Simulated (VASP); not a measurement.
# Si12NO22 (a cell with a defect) in VASP: a series of runs

Runs on Si12NO22 (a cell with a defect). Level: LDA. Tasks: single point.

Program: VASP 6.6.1. These are calculated values, not measurements. Logs are shortened: lines on timing, memory, paths and dates and some standing lists are left out, and cuts for length are marked.

## Step 1: The cell of the first run

The cell holds a defect, 35 atoms: a = 7.361 Å, b = 7.361 Å, c = 9.926 Å, α = 70.30°, β = 70.30°, γ = 71.45°.

## Step 2: Single point, LDA

File INCAR:

```
SYSTEM = Si12NO22
PREC = Accurate
ENCUT = 520
EDIFF = 1E-6
ISMEAR = -1
SIGMA = 0.05
LREAL = Auto
LASPH = .True.
NELM = 60
ALGO = Normal
ISIF = 2
LWAVE = .False.
LCHARG = .True.
GGA = CA
LELF = .True.
LVHAR = .True.
NBANDS = 116
NELECT = 184.0
LUSENCCL = .False.
```

File KPOINTS:

```
Automatic mesh
0
Gamma
  2 2 2
  0 0 0
```

File POSCAR:

```
Si12NO22
1.0
   -2.4814000000      4.2979110000      5.4360000000
    4.9628000000      0.0000000000      5.4360000000
    4.9628000000      8.5958220000      0.0000000000
Si O N
12 22 1
Direct
    0.0864604653      0.5646001581      0.9474737413
    0.3943823885      0.9301162211      0.0339068320
   -0.0150077357     -0.0014225588      0.2650114813
    0.0094175780      0.5810471257      0.4182031602
    0.4029908167      0.9504975820      0.5326917855
   -0.0072232233     -0.0131498083      0.7614798593
    0.5889798284      0.0668706534      0.1973665078
    0.9663411585      0.4002203094      0.2738492126
    0.6549042798      0.5221401540      0.5687017638
    0.5850856380      0.0892355730      0.7072421177
    0.8875163852      0.4201222868      0.7904059402
    0.4813265161      0.4945033816      0.0134291383
    0.3090264763      0.4635768572      0.9625391935
    0.1780806383      0.0208934466      0.1292575327
    0.9361947469      0.4981127140      0.1082425421
    0.5602320750      0.3032551680      0.1338677230
    0.9123748761      0.1868456217      0.3347150109
    0.5607280704      0.9702453966      0.0847719798
    0.1715631583      0.0026134553      0.6131665454
    0.8753653955      0.5152062193      0.6063703339
    0.5884592394      0.3234236045      0.6565753492
    0.9382987708      0.1865908918      0.8155838432
    0.5318732350      1.0518013549      0.5763742462
    0.8137448363      0.9739820140      0.2116796313
    0.7808102288      0.5523484284      0.3918137814
    0.4365723166      0.0077766014      0.3572827720
    0.0241990563      0.7994358536      0.4000195639
    0.4849781905      0.7108268471      0.5922590406
    0.8035374212      0.9655069250      0.7249522391
    0.6639689191      0.5146283754      0.8629761302
    0.4178878779      0.0410427234      0.8593582733
    0.0543974861      0.8018286227      0.8931098571
    0.4213891289      0.6961523023      0.0622985613
    0.0469733154      0.4915729387      0.8235910527
    0.1520724455      0.4335008603      0.3157855574
```

Potentials or basis: VASP PAW LDA potentials, release 64 (Si, O, N).

Started as:

```bash
$ cat potpaw_LDA.64/Si/POTCAR potpaw_LDA.64/O/POTCAR potpaw_LDA.64/N/POTCAR > POTCAR
$ mpirun -np 1 vasp_std > vasp.out
```

OUTCAR:

```text
SYSTEM = Si12NO22
   PREC = Accurate
   ENCUT = 520
   EDIFF = 1E-6
   ISMEAR = -1
   LREAL = Auto
   LASPH = .True.
   NELM = 60
   ISIF = 2
   GGA = CA
   NELECT = 184.0

 ion  position               nearest neighbor table
   1  0.086  0.565  0.947-  13 1.60  32 1.61  15 1.62  34 1.63   8 2.97   6 3.03  12 3.04  11 3.06

   2  0.394  0.930  0.034-  33 1.61  18 1.61  14 1.62  31 1.62  10 3.04   7 3.05   3 3.12  12 3.13

   3  0.985  0.999  0.265-  24 1.60  14 1.60  17 1.62  27 1.64   4 2.91   8 2.95   7 3.06   2 3.12

   4  0.009  0.581  0.418-  27 1.59  35 1.62  20 1.77  25 1.87   8 2.41   9 2.62   3 2.91
   5  0.403  0.950  0.533-  26 1.60  19 1.60  23 1.61  28 1.64   7 3.07  10 3.08   9 3.08   6 3.10

   6  0.993  0.987  0.761-  32 1.60  19 1.61  29 1.62  22 1.62   1 3.03  10 3.04   5 3.10  11 3.12

   7  0.589  0.067  0.197-  18 1.61  16 1.61  24 1.61  26 1.62   2 3.05   3 3.06  12 3.06   5 3.07

   8  0.966  0.400  0.274-  17 1.61  15 1.62  35 1.66  25 1.82   4 2.41   3 2.95   1 2.97
   9  0.655  0.522  0.569-  21 1.56  28 1.57  25 1.66  20 1.77   4 2.62  11 2.99   5 3.08
  10  0.585  0.089  0.707-  23 1.60  31 1.61  29 1.61  21 1.63   6 3.04   2 3.04   5 3.08
  11  0.888  0.420  0.790-  30 1.59  22 1.59  34 1.59  20 1.74   9 2.99   1 3.06  12 3.07   6 3.12

  12  0.481  0.495  0.013-  33 1.60  16 1.60  13 1.62  30 1.64   1 3.04   7 3.06  11 3.07   2 3.13

  13  0.309  0.464  0.963-   1 1.60  12 1.62
  14  0.178  0.021  0.129-   3 1.60   2 1.62
  15  0.936  0.498  0.108-   8 1.62   1 1.62
  16  0.560  0.303  0.134-  12 1.60   7 1.61
  17  0.912  0.187  0.335-   8 1.61   3 1.62
  18  0.561  0.970  0.085-   7 1.61   2 1.61
  19  0.172  0.003  0.613-   5 1.60   6 1.61
  20  0.875  0.515  0.606-  11 1.74   9 1.77   4 1.77
  21  0.588  0.323  0.657-   9 1.56  10 1.63
  22  0.938  0.187  0.816-  11 1.59   6 1.62
  23  0.532  0.052  0.576-  10 1.60   5 1.61
  24  0.814  0.974  0.212-   3 1.60   7 1.61
  25  0.781  0.552  0.392-   9 1.66   8 1.82   4 1.87
  26  0.437  0.008  0.357-   5 1.60   7 1.62
  27  0.024  0.799  0.400-   4 1.59   3 1.64
  28  0.485  0.711  0.592-   9 1.57   5 1.64
  29  0.804  0.966  0.725-  10 1.61   6 1.62
  30  0.664  0.515  0.863-  11 1.59  12 1.64
  31  0.418  0.041  0.859-  10 1.61   2 1.62
  32  0.054  0.802  0.893-   6 1.60   1 1.61
  33  0.421  0.696  0.062-  12 1.60   2 1.61
  34  0.047  0.492  0.824-  11 1.59   1 1.63
  35  0.152  0.434  0.316-   4 1.62   8 1.66

  LATTYP: Found a base centered monoclinic cell.
 ALAT       =    11.9511409047
 B/A-ratio  =     0.7192469639
 C/A-ratio  =     0.8305148686
 COS(beta)  =    -0.4152574343

  Lattice vectors:

 A1 = (   2.4814000000,  -4.2979110000,  -5.4360000000)
 A2 = (  -4.9628000000,   0.0000000000,  -5.4360000000)
 A3 = (   4.9628000000,   8.5958220000,   0.0000000000)

Analysis of symmetry for initial positions (statically):
=====================================================================
 Subroutine PRICEL returns:
 Original cell was already a primitive cell.

 Routine SETGRP: Setting up the symmetry group for a
 base centered monoclinic supercell.

 Subroutine GETGRP returns: Found  1 space group operations
 (whereof  1 operations were pure point group operations)
 out of a pool of  4 trial point group operations.

The static configuration has the point symmetry C_1 .

Analysis of symmetry for dynamics (positions and initial velocities):
=====================================================================
 Subroutine PRICEL returns:
 Original cell was already a primitive cell.

 Routine SETGRP: Setting up the symmetry group for a
 base centered monoclinic supercell.

 Subroutine GETGRP returns: Found  1 space group operations
 (whereof  1 operations were pure point group operations)
 out of a pool of  4 trial point group operations.

The dynamic configuration has the point symmetry C_1 .

 Subroutine INISYM returns: Found  1 space group operations
 (whereof  1 operations are pure point group operations),
 and found     1 'primitive' translations

----------------------------------------------------------------------------------------

                                     Primitive cell

  volume of cell :     463.7924

  direct lattice vectors                    reciprocal lattice vectors
    -2.481400000  4.297911000  5.436000000    -0.100749577  0.058167794  0.091979397
     4.962800000  0.000000000  5.436000000     0.100749577 -0.058167794  0.091979397
     4.962800000  8.595822000  0.000000000     0.050374788  0.087251690 -0.045989698

  length of vectors
     7.360671228  7.360671154  9.925600218     0.148304345  0.148304345  0.110749849

  position of ions in fractional coordinates (direct lattice)
     0.086460465  0.564600158  0.947473741
     0.394382388  0.930116221  0.033906832
     0.984992264  0.998577441  0.265011481
     0.009417578  0.581047126  0.418203160
     0.402990817  0.950497582  0.532691785
     0.992776777  0.986850192  0.761479859
[... 27 lines left out ...]
     0.046973315  0.491572939  0.823591053
     0.152072445  0.433500860  0.315785557

  ion indices of the primitive-cell ions
   primitive index   ion index
                 1           1
                 2           2
                 3           3
                 4           4
                 5           5
                 6           6
[... 27 lines left out ...]
                34          34
                35          35

----------------------------------------------------------------------------------------

 KPOINTS: Automatic mesh

Automatic generation of k-mesh.
 Grid dimensions read from file:
 generate k-points for:    2    2    2

 Generating k-lattice:

  Cartesian coordinates                     Fractional coordinates (reciprocal lattice)
    -0.050374788  0.029083897  0.045989698     0.500000000 -0.000000000  0.000000000
     0.050374788 -0.029083897  0.045989698    -0.000000000  0.500000000  0.000000000
     0.025187394  0.043625845 -0.022994849    -0.000000000  0.000000000  0.500000000

  Length of vectors
     0.074152173  0.074152173  0.055374925

  Shift w.r.t. Gamma in fractional coordinates (k-lattice)
     0.000000000  0.000000000  0.000000000

 Subroutine IBZKPT returns following result:
 ===========================================

 Found      8 irreducible k-points:

 Following reciprocal coordinates:
            Coordinates               Weight
  0.000000  0.000000  0.000000      1.000000
  0.500000  0.000000  0.000000      1.000000
  0.000000  0.500000  0.000000      1.000000
  0.500000  0.500000  0.000000      1.000000
  0.000000  0.000000  0.500000      1.000000
  0.500000  0.000000  0.500000      1.000000
  0.000000  0.500000  0.500000      1.000000
  0.500000  0.500000  0.500000      1.000000
   k-points           NKPTS =      8   k-points in BZ     NKDIM =      8   number of bands    NBANDS=    116
   number of dos      NEDOS =    301   number of ions     NIONS =     35
   total plane-waves  NPLWV = 250880
   dimension x,y,z NGX =    56 NGY =   56 NGZ =   80
   dimension x,y,z NGXF=   112 NGYF=  112 NGZF=  160
   ions per type =              12  22   1
   NGX,Y,Z   is equivalent  to a cutoff of  12.65, 12.65, 13.40 a.u.
   NGXF,Y,Z  is equivalent  to a cutoff of  25.30, 25.30, 26.80 a.u.
 SYSTEM =  Si12NO22
   PREC   = accura    normal or accurate (medium, high low for compatibility)
   ISTART =      0    job   : 0-new  1-cont  2-samecut
   ICHARG =      2    charge: 1-file 2-atom 10-const
   ISPIN  =      1    spin polarized calculation?
   LNONCOLLINEAR =      F non collinear calculations
   LSORBIT =      F    spin-orbit coupling
   LASPH  =      T    aspherical Exc in radial PAW
   ENCUT  =  520.0 eV  38.22 Ry    6.18 a.u.  13.69 13.69 18.46*2*pi/ulx,y,z
   NELM   =     60;   NELMIN=  2; NELMDL= -5     # of ELM steps
   EDIFF  = 0.1E-05   stopping-criterion for ELM
   LREAL  =      T    real-space projection
   EDIFFG = 0.1E-04   stopping-criterion for IOM
   NSW    =      0    number of steps for IOM
   IBRION =     -1    ionic relax: 0-MD 1-quasi-New 2-CG
   NFREE  =      0    steps in history (QN), initial steepest desc. (CG)
   ISIF   =      2    stress and relaxation
   ISYM   =      2    0-nonsym 1-usesym 2-fastsym
   POTIM  = 0.5000    time-step for ionic-motion
   TEBEG  =    0.0;   TEEND  =   0.0 temperature during run
   PSTRESS=    0.0 pullay stress
   NELECT =     184.0000    total number of electrons
   NUPDOWN=      -1.0000    fix difference up-down
   EMIN   =  10.00;   EMAX   =-10.00  energy-range for DOS
   EFERMI =   0.00;   METHOD = LEGACY
   ISMEAR =    -1;   SIGMA  =   0.05  broadening in eV -4-tet -1-fermi 0-gaus
   EFERMI_NEDOS =   21; number of points for ismear=-14 and -15
   IALGO  =     38    algorithm
   IMIX   =      4    mixing-type and parameters
     AMIX     =   0.40;   BMIX     =  1.00
     AMIX_MAG =   1.60;   BMIX_MAG =  1.00
  volume/ion in A,a.u.               =      13.25        89.42
  Fermi-wavevector in a.u.,A,eV,Ry     =   1.202928  2.273204 19.688110  1.447035
  Thomas-Fermi vector in A             =   2.338695
   LORBIT       =      0    0 simple, 1 ext, 2 COOP (PROOUT), +10 PAW based schemes
   GGA     = CA    functional components
   LHFCALC =     F    Hartree Fock is set to
   AEXX    =    0.0000 exact exchange contribution
   IVDW    =     0    specifies the selected vdW correction
   LEPSILON=     F    determine dielectric tensor
   LRPA    =     F    only Hartree local field effects (RPA)
 non-spin polarized calculation
  energy-cutoff  :      520.00
  volume of cell :      463.79
 maximum number of plane-waves:     12511
 NGX is ok and might be reduce to    56

 number of electron     183.9999995 magnetization

 Free energy of the ion-electron system (eV)
  ---------------------------------------------------
  ext. energy  EPLUGINS =         0.00000000
  ---------------------------------------------------
  free energy    TOTEN  =      -302.26815328 eV

  energy without entropy =     -302.26815328  energy(sigma->0) =     -302.26815328

 E-fermi :   2.8508     XC(G=0):  -9.4383

 val. band max:        1.6481857292   @ k =   0.5000   0.0000   0.5000
 cond. band min:       5.5864818139   @ k =   0.0000   0.0000   0.0000
 fundamental gap:      3.9382960847
 Fermi energy:         2.8507715791

 k-point     1 :       0.0000    0.0000    0.0000
  band No.  band energies     occupation
      1     -19.7601      2.00000
      2     -18.4104      2.00000
      3     -18.3361      2.00000
      4     -18.1729      2.00000
      5     -17.9545      2.00000
      6     -17.6980      2.00000
[... 96 lines left out ...]
    103       9.3387      0.00000
    104       9.4111      0.00000

 k-point     2 :       0.5000    0.0000    0.0000
  band No.  band energies     occupation
      1     -19.7542      2.00000
      2     -18.3818      2.00000
      3     -18.2711      2.00000
      4     -18.1375      2.00000
      5     -17.9850      2.00000
      6     -17.8214      2.00000
[... 738 lines left out ...]
    103       9.2876      0.00000
    104       9.3229      0.00000
 [bands above 104 left out]

------------------------ aborting loop because EDIFF is reached ----------------------------------------

  FORCE on cell =-STRESS in cart. coord.  units (eV):
  Direction    XX          YY          ZZ          XY          YZ          ZX
  --------------------------------------------------------------------------------------
  -------------------------------------------------------------------------------------
  Total       -9.1984753    -12.7770834     -8.2076402     -2.7394921      0.7043117      1.0421009
  in kB      -31.7762614    -44.1386130    -28.3534078     -9.4636136      2.4330545      3.5999521
  external PRESSURE =     -34.7560940 kB  Pullay stress =       0.0000000 kB

 VOLUME and BASIS-vectors are now :
 -----------------------------------------------------------------------------
  energy-cutoff  :      520.00
  volume of cell :      463.79
      direct lattice vectors                 reciprocal lattice vectors
    -2.481400000  4.297911000  5.436000000    -0.100749577  0.058167794  0.091979397
     4.962800000  0.000000000  5.436000000     0.100749577 -0.058167794  0.091979397
     4.962800000  8.595822000  0.000000000     0.050374788  0.087251690 -0.045989698

 POSITION                                       TOTAL-FORCE (eV/Angst)
 -----------------------------------------------------------------------------------
      7.28958      8.51592      3.53917        -0.016355     -0.023414     -0.005237
      3.80563      1.98648      7.19997         0.008330     -0.011920     -0.009868
      3.82678      6.51140     10.78268         0.011132      0.010569      0.009008
      4.93571      3.63528      3.20977         0.007700      0.052310      0.014995
      6.36079      6.31094      7.35756         0.000506     -0.020037     -0.031594
      6.21314     10.81241     10.76125         0.009996      0.009262      0.015700
[... 27 lines left out ...]
      6.41034      7.28133      2.92754        -0.004422      0.012984      0.024116
      3.34121      3.36803      3.18318        -0.083648      0.023974      0.031774
 -----------------------------------------------------------------------------------
    total drift:                                0.001158      0.002135     -0.008729

  FREE ENERGIE OF THE ION-ELECTRON SYSTEM (eV)
  ---------------------------------------------------
  free  energy   TOTEN  =      -302.2681532800 eV

  energy  without entropy=     -302.2681532799  energy(sigma->0) =     -302.26815328
```

Wall time 98 s (1 × NVIDIA H100 80GB with 1 thread of AMD EPYC 7R13 (Zen 3), shared host); peak memory 1.6 GiB.

What came out:

```
Free energy   : -302.2682 eV
Largest force : 0.093 eV/Å
```

Forces on the atoms (eV/Å):
```
Si  -0.016 -0.023 -0.005
Si   0.008 -0.012 -0.010
Si   0.011  0.011  0.009
Si   0.008  0.052  0.015
Si   0.001 -0.020 -0.032
Si   0.010  0.009  0.016
Si  -0.006  0.002 -0.005
Si   0.028  0.020 -0.002
Si   0.040  0.026 -0.028
Si   0.005 -0.036  0.017
Si  -0.025 -0.046  0.034
Si   0.011  0.009  0.007
O   -0.025  0.009 -0.006
O    0.005 -0.009  0.009
O    0.005 -0.018 -0.022
O   -0.005  0.018  0.008
O    0.011  0.008 -0.024
O   -0.010 -0.003  0.011
O    0.012  0.003  0.005
O   -0.010  0.010  0.002
O   -0.028  0.015 -0.020
O   -0.012 -0.009 -0.010
O   -0.010  0.003  0.003
O   -0.012 -0.003 -0.014
O   -0.024 -0.035 -0.016
O   -0.012 -0.010  0.004
O    0.038  0.027  0.029
O    0.051 -0.026  0.020
O   -0.011 -0.002 -0.015
O    0.017 -0.007 -0.012
O    0.014 -0.002 -0.025
O    0.011  0.010  0.002
O    0.007 -0.007  0.001
O   -0.004  0.013  0.024
N   -0.084  0.024  0.032
```

Caveat: the k points lie up to 0.47 Å⁻¹ apart; the cell carries a net charge on a neutralising background, which shifts energy and pressure; the cell is charged against a uniform background, so pressure and absolute levels hang on convention.

(Part 1 of 3 ends here.)
